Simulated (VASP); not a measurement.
# Nd2CdC2 in VASP: a series of runs

Runs on Nd2CdC2. Level: PBE. Tasks: single point.

All numbers are computed with VASP 6.6.1; they aren't measurements. Logs are shortened: lines on timing, memory, paths and dates and some standing lists are left out, and cuts for length are marked.

### 1 The cell of the first run

It takes space group P4/mbm (No. 127, tetragonal). Conventional cell: a = 7.907 Å, b = 7.907 Å, c = 4.382 Å, α = 90.00°, β = 90.00°, γ = 90.00°. Within 3.0 Å of Nd (site symmetry m2m) lie 3 C at 2.29 to 2.35 Å. Cd (site symmetry 4/m) has 8 Nd at 3.68 Å and 8 C at 3.80 Å and 2 Cd at 4.38 Å within 4.8 Å. Within 3.0 Å of C (site symmetry m2m) lie 3 Nd at 2.29 to 2.35 Å and 1 C at 2.91 Å.

The cell was generated, and may not be a known phase.

### 2 Single point, PBE

The input, INCAR:

```
PREC     = Accurate       # precision mode
ENCUT    = 600            # plane-wave cutoff, eV
EDIFF    = 1E-6           # SCF threshold, eV
ISMEAR   = 0              # smearing method
SIGMA    = 0.2            # smearing width, eV
LREAL    = False          # projectors in reciprocal space
LASPH    = True           # aspherical terms in the spheres
NELM     = 200            # most SCF steps
ALGO     = Normal         # electronic algorithm
ISIF     = 2              # what is computed and relaxed
LWAVE    = False          # write WAVECAR
LCHARG   = True           # write CHGCAR
GGA      = PE             # functional
LELF     = True           # ELF
LVHAR    = True         
NBANDS   = 53             # bands
GGA_COMPAT= False        
LMAXMIX  = 6              # l up to which the mixer works
```

The input, KPOINTS:

```
Automatic mesh
0
Gamma
  3 3 4
```

The input, POSCAR:

```
Nd2CdC2
1.0
    7.9074114019      0.0000000000      0.0000000000
    0.0000000000      7.9074114019      0.0000000000
    0.0000000000      0.0000000000      4.3820607943
Nd Cd C
4 2 4
Direct
    0.3344445989      0.8344445989      0.5000000000
    0.1655554011      0.3344445989      0.5000000000
    0.6655554011      0.1655554011      0.5000000000
    0.8344445989      0.6655554011      0.5000000000
    0.0000000000      0.0000000000      0.0000000000
    0.5000000000      0.5000000000      0.0000000000
    0.1300915579      0.6300915579      0.5000000000
    0.3699084421      0.1300915579      0.5000000000
    0.8699084421      0.3699084421      0.5000000000
    0.6300915579      0.8699084421      0.5000000000
```

Potentials or basis: VASP PAW PBE potentials, release 64 (Nd_3, Cd, C), 4f in core.

Started as:

```bash
> cat potpaw_PBE.64/Nd_3/POTCAR potpaw_PBE.64/Cd/POTCAR potpaw_PBE.64/C/POTCAR > POTCAR
> mpirun -np 1 vasp_std > vasp.out
```

OUTCAR:

```text
PREC = Accurate
   ENCUT = 600
   EDIFF = 1E-6
   ISMEAR = 0
   LREAL = False
   LASPH = True
   NELM = 200
   ISIF = 2
   GGA = PE

 ion  position               nearest neighbor table
   1  0.334  0.834  0.500-   7 2.29   8 2.35  10 2.35   6 3.68   5 3.68   5 3.68   6 3.68   3 3.70

   2  0.166  0.334  0.500-   8 2.29   7 2.35   9 2.35   6 3.68   5 3.68   5 3.68   6 3.68   4 3.70

   3  0.666  0.166  0.500-   9 2.29   8 2.35  10 2.35   6 3.68   5 3.68   5 3.68   6 3.68   1 3.70

   4  0.834  0.666  0.500-  10 2.29   9 2.35   7 2.35   6 3.68   5 3.68   5 3.68   6 3.68   2 3.70

   5  0.000  0.000  0.000-   1 3.68   2 3.68   3 3.68   4 3.68   1 3.68   2 3.68   3 3.68   4 3.68

   6  0.500  0.500  0.000-   1 3.68   2 3.68   3 3.68   4 3.68   1 3.68   2 3.68   3 3.68   4 3.68

   7  0.130  0.630  0.500-   1 2.29   2 2.35   4 2.35
   8  0.370  0.130  0.500-   2 2.29   1 2.35   3 2.35
   9  0.870  0.370  0.500-   3 2.29   2 2.35   4 2.35
  10  0.630  0.870  0.500-   4 2.29   3 2.35   1 2.35

  LATTYP: Found a simple tetragonal cell.
 ALAT       =     7.9074114019
 C/A-ratio  =     0.5541713428

  Lattice vectors:

 A1 = (   7.9074114019,   0.0000000000,   0.0000000000)
 A2 = (   0.0000000000,   7.9074114019,   0.0000000000)
 A3 = (   0.0000000000,   0.0000000000,   4.3820607943)

Analysis of symmetry for initial positions (statically):
=====================================================================
 Subroutine PRICEL returns:
 Original cell was already a primitive cell.

 Routine SETGRP: Setting up the symmetry group for a
 simple tetragonal supercell.

 Subroutine GETGRP returns: Found 16 space group operations
 (whereof  8 operations were pure point group operations)
 out of a pool of 16 trial point group operations.

The static configuration has the point symmetry C_4h.
 The point group associated with its full space group is D_4h.

Analysis of symmetry for dynamics (positions and initial velocities):
=====================================================================
 Subroutine PRICEL returns:
 Original cell was already a primitive cell.

 Routine SETGRP: Setting up the symmetry group for a
 simple tetragonal supercell.

 Subroutine GETGRP returns: Found 16 space group operations
 (whereof  8 operations were pure point group operations)
 out of a pool of 16 trial point group operations.

The dynamic configuration has the point symmetry C_4h.
 The point group associated with its full space group is D_4h.

 Subroutine INISYM returns: Found 16 space group operations
 (whereof  8 operations are pure point group operations),
 and found     1 'primitive' translations

----------------------------------------------------------------------------------------

                                     Primitive cell

  volume of cell :     273.9978

  direct lattice vectors                    reciprocal lattice vectors
     7.907411402  0.000000000  0.000000000     0.126463636  0.000000000  0.000000000
     0.000000000  7.907411402  0.000000000     0.000000000  0.126463636  0.000000000
     0.000000000  0.000000000  4.382060794     0.000000000  0.000000000  0.228203132

  length of vectors
     7.907411402  7.907411402  4.382060794     0.126463636  0.126463636  0.228203132

  position of ions in fractional coordinates (direct lattice)
     0.334444599  0.834444599  0.500000000
     0.165555401  0.334444599  0.500000000
     0.665555401  0.165555401  0.500000000
     0.834444599  0.665555401  0.500000000
     0.000000000  0.000000000  0.000000000
     0.500000000  0.500000000  0.000000000
     0.130091558  0.630091558  0.500000000
     0.369908442  0.130091558  0.500000000
     0.869908442  0.369908442  0.500000000
     0.630091558  0.869908442  0.500000000

  ion indices of the primitive-cell ions
   primitive index   ion index
                 1           1
                 2           2
                 3           3
                 4           4
                 5           5
                 6           6
                 7           7
                 8           8
                 9           9
                10          10

----------------------------------------------------------------------------------------

 KPOINTS: Automatic mesh

Automatic generation of k-mesh.
 Grid dimensions read from file:
 generate k-points for:    3    3    4

 Generating k-lattice:

  Cartesian coordinates                     Fractional coordinates (reciprocal lattice)
     0.042154545  0.000000000  0.000000000     0.333333333  0.000000000  0.000000000
     0.000000000  0.042154545  0.000000000     0.000000000  0.333333333  0.000000000
     0.000000000  0.000000000  0.057050783     0.000000000  0.000000000  0.250000000

  Length of vectors
     0.042154545  0.042154545  0.057050783

  Shift w.r.t. Gamma in fractional coordinates (k-lattice)
     0.000000000  0.000000000  0.000000000

 Subroutine IBZKPT returns following result:
 ===========================================

 Found      9 irreducible k-points:

 Following reciprocal coordinates:
            Coordinates               Weight
  0.000000  0.000000  0.000000      1.000000
  0.333333  0.000000  0.000000      4.000000
  0.333333  0.333333  0.000000      4.000000
  0.000000  0.000000  0.250000      2.000000
  0.333333  0.000000  0.250000      8.000000
  0.333333  0.333333  0.250000      8.000000
  0.000000  0.000000  0.500000      1.000000
  0.333333  0.000000  0.500000      4.000000
  0.333333  0.333333  0.500000      4.000000
   k-points           NKPTS =      9   k-points in BZ     NKDIM =      9   number of bands    NBANDS=     53
   number of dos      NEDOS =    301   number of ions     NIONS =     10
   total plane-waves  NPLWV = 147456
   dimension x,y,z NGX =    64 NGY =   64 NGZ =   36
   dimension x,y,z NGXF=   128 NGYF=  128 NGZF=   72
   ions per type =               4   2   4
   NGX,Y,Z   is equivalent  to a cutoff of  13.46, 13.46, 13.66 a.u.
   NGXF,Y,Z  is equivalent  to a cutoff of  26.91, 26.91, 27.32 a.u.
 SYSTEM =  unknown system
   PREC   = accura    normal or accurate (medium, high low for compatibility)
   ISTART =      0    job   : 0-new  1-cont  2-samecut
   ICHARG =      2    charge: 1-file 2-atom 10-const
   ISPIN  =      1    spin polarized calculation?
   LNONCOLLINEAR =      F non collinear calculations
   LSORBIT =      F    spin-orbit coupling
   LASPH  =      T    aspherical Exc in radial PAW
   ENCUT  =  600.0 eV  44.10 Ry    6.64 a.u.  15.79 15.79  8.75*2*pi/ulx,y,z
   NELM   =    200;   NELMIN=  2; NELMDL= -5     # of ELM steps
   EDIFF  = 0.1E-05   stopping-criterion for ELM
   LREAL  =      F    real-space projection
   EDIFFG = 0.1E-04   stopping-criterion for IOM
   NSW    =      0    number of steps for IOM
   IBRION =     -1    ionic relax: 0-MD 1-quasi-New 2-CG
   NFREE  =      0    steps in history (QN), initial steepest desc. (CG)
   ISIF   =      2    stress and relaxation
   ISYM   =      2    0-nonsym 1-usesym 2-fastsym
   POTIM  = 0.5000    time-step for ionic-motion
   TEBEG  =    0.0;   TEEND  =   0.0 temperature during run
   PSTRESS=    0.0 pullay stress
   NELECT =      84.0000    total number of electrons
   NUPDOWN=      -1.0000    fix difference up-down
   EMIN   =  10.00;   EMAX   =-10.00  energy-range for DOS
   EFERMI =   0.00;   METHOD = LEGACY
   ISMEAR =     0;   SIGMA  =   0.20  broadening in eV -4-tet -1-fermi 0-gaus
   EFERMI_NEDOS =   21; number of points for ismear=-14 and -15
   IALGO  =     38    algorithm
   IMIX   =      4    mixing-type and parameters
     AMIX     =   0.40;   BMIX     =  1.00
     AMIX_MAG =   1.60;   BMIX_MAG =  1.00
  volume/ion in A,a.u.               =      27.40       184.90
  Fermi-wavevector in a.u.,A,eV,Ry     =   1.103872  2.086017 16.579168  1.218534
  Thomas-Fermi vector in A             =   2.240337
   LORBIT       =      0    0 simple, 1 ext, 2 COOP (PROOUT), +10 PAW based schemes
   GGA     = PE    functional components
   LHFCALC =     F    Hartree Fock is set to
   AEXX    =    0.0000 exact exchange contribution
   IVDW    =     0    specifies the selected vdW correction
   LEPSILON=     F    determine dielectric tensor
   LRPA    =     F    only Hartree local field effects (RPA)
 non-spin polarized calculation
 Gauss-broadening in eV      SIGMA  =   0.20
  energy-cutoff  :      600.00
  volume of cell :      274.00
 maximum number of plane-waves:      9186
 NGX is ok and might be reduce to    64
   NGX = 31   NGY = 31   NGZ = 17

 number of electron      84.0000005 magnetization

 Free energy of the ion-electron system (eV)
  ---------------------------------------------------
  ext. energy  EPLUGINS =         0.00000000
  ---------------------------------------------------
  free energy    TOTEN  =       -47.34600460 eV

  energy without entropy =      -47.21794207  energy(sigma->0) =      -47.28197334

 E-fermi :   1.5998     XC(G=0):  -8.8881

 val. band max:        1.5831240202   @ k =   0.3333   0.0000   0.0000
 cond. band min:       1.6038863149   @ k =   0.0000   0.0000   0.0000
 fundamental gap:      0.0207622947
 Fermi energy:         1.5997622916

 k-point     1 :       0.0000    0.0000    0.0000
  band No.  band energies     occupation
      1     -35.5722      2.00000
      2     -35.5489      2.00000
      3     -35.5364      2.00000
      4     -35.5364      2.00000
      5     -17.3851      2.00000
      6     -16.9984      2.00000
[... 45 lines left out ...]
     52       4.3707      0.00000
     53       5.3464      0.00000

 k-point     2 :       0.3333    0.0000    0.0000
  band No.  band energies     occupation
      1     -35.5672      2.00000
      2     -35.5560      2.00000
      3     -35.5355      2.00000
      4     -35.5351      2.00000
      5     -17.3246      2.00000
      6     -17.1698      2.00000
[... 45 lines left out ...]
     52       4.6254      0.00000
     53       4.9527      0.00000
[... 334 lines left out ...]
     52       4.9202      0.00000
     53       5.0854      0.00000

 k-point     9 :       0.3333    0.3333    0.5000
  band No.  band energies     occupation
      1     -35.5599      2.00000
      2     -35.5541      2.00000
      3     -35.5324      2.00000
      4     -35.5314      2.00000
      5     -17.2507      2.00000
      6     -17.1460      2.00000
[... 45 lines left out ...]
     52       4.9968      0.00000
     53       5.2326      0.00000

------------------------ aborting loop because EDIFF is reached ----------------------------------------

  FORCE on cell =-STRESS in cart. coord.  units (eV):
  Direction    XX          YY          ZZ          XY          YZ          ZX
  --------------------------------------------------------------------------------------
  -------------------------------------------------------------------------------------
  Total        0.4397258      0.4397258      0.2406509      0.0000000     -0.0000000      0.0000000
  in kB        2.5712566      2.5712566      1.4071844      0.0000000     -0.0000000      0.0000000
  external PRESSURE =       2.1832326 kB  Pullay stress =       0.0000000 kB

 VOLUME and BASIS-vectors are now :
 -----------------------------------------------------------------------------
  energy-cutoff  :      600.00
  volume of cell :      274.00
      direct lattice vectors                 reciprocal lattice vectors
     7.907411402  0.000000000  0.000000000     0.126463636  0.000000000  0.000000000
     0.000000000  7.907411402  0.000000000     0.000000000  0.126463636  0.000000000
     0.000000000  0.000000000  4.382060794     0.000000000  0.000000000  0.228203132

 POSITION                                       TOTAL-FORCE (eV/Angst)
 -----------------------------------------------------------------------------------
      2.64459      6.59830      2.19103         0.014777      0.014777      0.000000
      1.30911      2.64459      2.19103        -0.014777      0.014777      0.000000
      5.26282      1.30911      2.19103        -0.014777     -0.014777      0.000000
      6.59830      5.26282      2.19103         0.014777     -0.014777     -0.000000
      0.00000      0.00000      0.00000         0.000000     -0.000000      0.000000
      3.95371      3.95371      0.00000         0.000000     -0.000000      0.000000
      1.02869      4.98239      2.19103        -0.010164     -0.010164      0.000000
      2.92502      1.02869      2.19103         0.010164     -0.010164      0.000000
      6.87872      2.92502      2.19103         0.010164      0.010164      0.000000
      4.98239      6.87872      2.19103        -0.010164      0.010164     -0.000000
 -----------------------------------------------------------------------------------
    total drift:                               -0.000000     -0.000000     -0.000000

  FREE ENERGIE OF THE ION-ELECTRON SYSTEM (eV)
  ---------------------------------------------------
  free  energy   TOTEN  =       -47.3460046037 eV

  energy  without entropy=      -47.2179420729  energy(sigma->0) =      -47.28197334
```

It took 2.5 min on 1 thread of Intel Xeon Platinum 8559C (Emerald Rapids), shared host; peak memory 0.43 GiB.

What came out:

```
Free energy            : -47.3460 eV
Pressure               : 0.2 GPa
Largest force          : 0.021 eV/Å
Band gap on the k mesh : zero (bands 42 and 43 overlap by 0.27 eV)
```

Forces in eV/Å, atoms in the order of the input:
```
Nd   0.015  0.015  0.000
Nd  -0.015  0.015  0.000
Nd  -0.015 -0.015  0.000
Nd   0.015 -0.015  0.000
Cd   0.000  0.000  0.000
Cd   0.000  0.000  0.000
C   -0.010 -0.010  0.000
C    0.010 -0.010  0.000
C    0.010  0.010  0.000
C   -0.010  0.010  0.000
```

Caveat: spin-orbit coupling is left out, which moves the levels of the heavy elements; the 4f electrons are frozen in the core, so they carry no moment and show no levels. Spin polarisation is off, so any magnetic state and its effect on volume and gap are missing.

(Continued in part 2 of 3.)

The gap in the log of VASP goes by the Fermi energy; the results here count the filled bands.